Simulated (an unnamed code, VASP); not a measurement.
# Two plane-wave programs on Fe3N

Contents of INCAR:

```
  ALGO = Normal
  EDIFF = 1E-6
  ENCUT = 600
  GGA = CA
  GGA_COMPAT = F
  ISIF = 2
  ISMEAR = 0
  LASPH = T
  LCHARG = F
  LREAL = F
  LWAVE = F
  NBANDS = 39
  NELM = 120
  PREC = Accurate
  SIGMA = 0.05
```

Contents of KPOINTS:

```
k-points
0
Gamma
  5 5 5
```

POSCAR

```
Fe3N
1.0
    4.7160018200      0.0000000000      0.0000000000
   -2.3580009100      4.0841773800      0.0000000000
    0.0000000000      0.0000000000      4.3940000000
Fe N
6 2
Direct
    0.0000000000      0.6665500000      0.0000000000
    0.3334500000      0.3334500000      0.0000000000
    0.6665500000      0.0000000000      0.0000000000
    0.3334500000      0.0000000000      0.5000000000
    0.6665500000      0.6665500000      0.5000000000
    0.0000000000      0.3334500000      0.5000000000
    0.3333333300      0.6666666700      0.2500000000
    0.6666666700      0.3333333300      0.7500000000
```

Input for the unnamed code:

```yaml
crystal:
  lattice:
    - [4.71600182, 0.0, 0.0]
    - [-2.35800091, 4.08417738, 0.0]
    - [0.0, 0.0, 4.394]
  atoms:
    - { symbol: Fe, position: [0.0, 0.66655, 0.0] }
    - { symbol: Fe, position: [0.33345, 0.33345, 0.0] }
    - { symbol: Fe, position: [0.66655, 0.0, 0.0] }
    - { symbol: Fe, position: [0.33345, 0.0, 0.5] }
    - { symbol: Fe, position: [0.66655, 0.66655, 0.5] }
    - { symbol: Fe, position: [0.0, 0.33345, 0.5] }
    - { symbol: "N", position: [0.33333333, 0.66666667, 0.25] }
    - { symbol: "N", position: [0.66666667, 0.33333333, 0.75] }
hamiltonian:
  xc: lda
  pseudopotentials: { kind: paw }
basis:
  ecutwfc: 420
kpoints:
  mp_grid: { grid: [5, 5, 5] }
scf:
  occupations: { method: gaussian, width: 0.05 }
  lower_state_search: "off"
  algorithm: density_mixing
  max_iter: 60
  mixing: { algorithm: anderson, ndim: 12, beta: 0.8, preconditioner: none }
output:
  forces: true
  stress: true
```

Alike in both runs: task single point; functional LDA; k mesh 5 × 5 × 5; occupations gaussian, width 0.05 eV; no spin polarisation.

```csv
,VASP,unnamed code
version,VASP 6.6.1,unnamed code
potentials or method,"VASP PAW LDA potentials, release 64 (Fe, N)","PAW, plane waves, scalar-relativistic"
plane-wave cutoff (eV),600,420
valence electrons in the cell,58,106
```

The unnamed code gave:

| Property | Result |
| --- | --- |
| rms of the force components (eV/Å) | 0.116 |

**Question.** Which values does VASP return?

**Answer.** rms of the force components (eV/Å): 0.091.

LDA's correlation is that of Perdew and Zunger in VASP and of Perdew and Wang (1992) in the unnamed code. Atom by atom the forces differ by 0.026 eV/Å (rms over components). VASP's potentials hold 58 valence electrons a cell and the unnamed code's 106, so a difference there can come from the potentials and not from the codes.

Run times:

|  | unnamed code | VASP |
| --- | --- | --- |
| wall time | 2 s | not given |
| run on | 2 threads | 1 core |
| processor | Intel Xeon 6975P-C (Granite Rapids) | Intel Xeon 8259CL |
| launch command | `dft run input.yaml --threads 2 --pin off --max-ram 5120MiB --backend cpu --events-out ev --progress --plain --runs-dir out` | `mpirun -np 1 vasp_std > vasp.out` |

Each time is that of a single run on a shared host, so it is rough. A run may also have computed things that aren't shown. The unnamed code was a development build. These times show the scale of the cost.
